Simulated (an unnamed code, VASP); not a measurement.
# SiO2: VASP beside the unnamed code

The input INCAR:

```
PREC     = Accurate       # precision mode
ENCUT    = 520            # plane-wave cutoff, eV
EDIFF    = 1E-6           # SCF threshold, eV
ISMEAR   = 0              # smearing method
SIGMA    = 0.02           # smearing width, eV
LREAL    = Auto         
LASPH    = T              # aspherical terms in the spheres
NELM     = 60             # most SCF steps
ALGO     = Normal         # electronic algorithm
ISIF     = 2              # what is computed and relaxed
LWAVE    = F              # write WAVECAR
LCHARG   = T              # write CHGCAR
GGA      = CA             # functional
LELF     = T              # ELF
LVHAR    = T            
NBANDS   = 82             # bands
```

Contents of KPOINTS:

```
regular mesh
0
Gamma
  4 4 4
```

POSCAR

```
SiO2
1.0
   -4.9266477401      4.9266477401      4.9266477401
    4.9266477401     -4.9266477401      4.9266477401
    4.9266477401      4.9266477401     -4.9266477401
Si O
8 16
Direct
    0.3136200470      0.3136200470      0.3136200470
    0.0000000000      0.3136200470      0.0000000000
    0.0000000000      0.0000000000      0.3136200470
    0.3136200470      0.0000000000      0.0000000000
    0.0000000000      0.0000000000      0.6863799530
    0.6863799530      0.0000000000      0.0000000000
    0.0000000000      0.6863799530      0.0000000000
    0.6863799530      0.6863799530      0.6863799530
    0.5000000000      0.5000000000      0.5000000000
    0.0000000000      0.5000000000      0.0000000000
    0.0000000000      0.0000000000      0.5000000000
    0.5000000000      0.0000000000      0.0000000000
    0.1890019630      0.1890019630      0.3780039259
    0.1890019630      0.3780039259      0.1890019630
    0.8109980370      0.0000000000      0.1890019630
    0.0000000000      0.8109980370      0.1890019630
    0.3780039259      0.1890019630      0.1890019630
    0.1890019630      0.8109980370      0.0000000000
    0.8109980370      0.1890019630      0.0000000000
    0.1890019630      0.0000000000      0.8109980370
    0.6219960741      0.8109980370      0.8109980370
    0.8109980370      0.6219960741      0.8109980370
    0.0000000000      0.1890019630      0.8109980370
    0.8109980370      0.8109980370      0.6219960741
```

Input for the unnamed code:

```yaml
crystal:
  lattice:
    - [-4.9266477401, 4.9266477401, 4.9266477401]
    - [4.9266477401, -4.9266477401, 4.9266477401]
    - [4.9266477401, 4.9266477401, -4.9266477401]
  atoms:
    - { symbol: Si, position: [0.313620047, 0.313620047, 0.313620047] }
    - { symbol: Si, position: [0.0, 0.313620047, 0.0] }
    - { symbol: Si, position: [0.0, 0.0, 0.313620047] }
    - { symbol: Si, position: [0.313620047, 0.0, 0.0] }
    - { symbol: Si, position: [0.0, 0.0, 0.686379953] }
    - { symbol: Si, position: [0.686379953, 0.0, 0.0] }
    - { symbol: Si, position: [0.0, 0.686379953, 0.0] }
    - { symbol: Si, position: [0.686379953, 0.686379953, 0.686379953] }
    - { symbol: O, position: [0.5, 0.5, 0.5] }
    - { symbol: O, position: [0.0, 0.5, 0.0] }
    - { symbol: O, position: [0.0, 0.0, 0.5] }
    - { symbol: O, position: [0.5, 0.0, 0.0] }
    - { symbol: O, position: [0.189001963, 0.189001963, 0.3780039259] }
    - { symbol: O, position: [0.189001963, 0.3780039259, 0.189001963] }
    - { symbol: O, position: [0.810998037, 0.0, 0.189001963] }
    - { symbol: O, position: [0.0, 0.810998037, 0.189001963] }
    - { symbol: O, position: [0.3780039259, 0.189001963, 0.189001963] }
    - { symbol: O, position: [0.189001963, 0.810998037, 0.0] }
    - { symbol: O, position: [0.810998037, 0.189001963, 0.0] }
    - { symbol: O, position: [0.189001963, 0.0, 0.810998037] }
    - { symbol: O, position: [0.6219960741, 0.810998037, 0.810998037] }
    - { symbol: O, position: [0.810998037, 0.6219960741, 0.810998037] }
    - { symbol: O, position: [0.0, 0.189001963, 0.810998037] }
    - { symbol: O, position: [0.810998037, 0.810998037, 0.6219960741] }
basis:
  ecutwfc: 420
kpoints:
  mp_grid: { grid: [4, 4, 4] }
  band_path:
    path:
      - [[0.0, 0.0, 0.0], [0.5, -0.5, 0.5], [0.0, 0.0, 0.5], [0.0, 0.0, 0.0], [0.25, 0.25, 0.25], [0.5, -0.5, 0.5]]
      - [[0.25, 0.25, 0.25], [0.0, 0.0, 0.5]]
    npoints: 10
hamiltonian:
  xc: lda
scf:
  occupations: { method: gaussian, width: 0.02 }
  n_extra_bands: 60
output:
  forces: true
  stress: true
  eigenvalues: true
  populations: true
  dos: { projected: true, de: 0.02, nscf_kmesh: { grid: [6, 6, 6] } }
  bader: false
  write_density: true
  write_potential: true
  elf: true
  volumetric_format: npy
```

Alike in both runs: task single point; functional LDA; k mesh 4 × 4 × 4; occupations gaussian, width 0.02 eV; no spin polarisation.

|  | VASP | unnamed code |
| --- | --- | --- |
| version | VASP 6.6.1 | unnamed code |
| potentials or method | VASP PAW LDA potentials, release 64 (Si, O) | scalar-relativistic, plane waves, PAW |
| plane-wave cutoff (eV) | 520 | 420 |
| valence electrons in the cell | 128 | 128 |

The unnamed code gave:

```
gap on the k mesh at the Fermi level (eV) : 5.53
least direct gap on the mesh (eV)         : 5.53
pressure (GPa)                            : 0.0
rms of the force components (eV/Å)        : 0.001
```

What did VASP give for the same quantities?

gap on the k mesh at the Fermi level (eV): 5.52; least direct gap on the mesh (eV): 5.52; pressure (GPa): 0.4; rms of the force components (eV/Å): 0.026.

LDA's correlation is that of Perdew and Zunger in VASP and of Perdew and Wang (1992) in the unnamed code. Atom by atom the forces differ by 0.026 eV/Å (rms over components).

Time and hardware:

- unnamed code: 56 s of wall time on 4 threads of a virtual AMD Turin (Zen 5), started by `dft run input.yaml --threads 4 --pin off --max-ram 10240MiB --backend cpu --events-out ev --progress --plain --runs-dir out`.

Each time is that of a single run on a host shared with other jobs, which can slow it. A time includes anything else that the run computed. The unnamed code was a development build. These times show the scale of the cost.
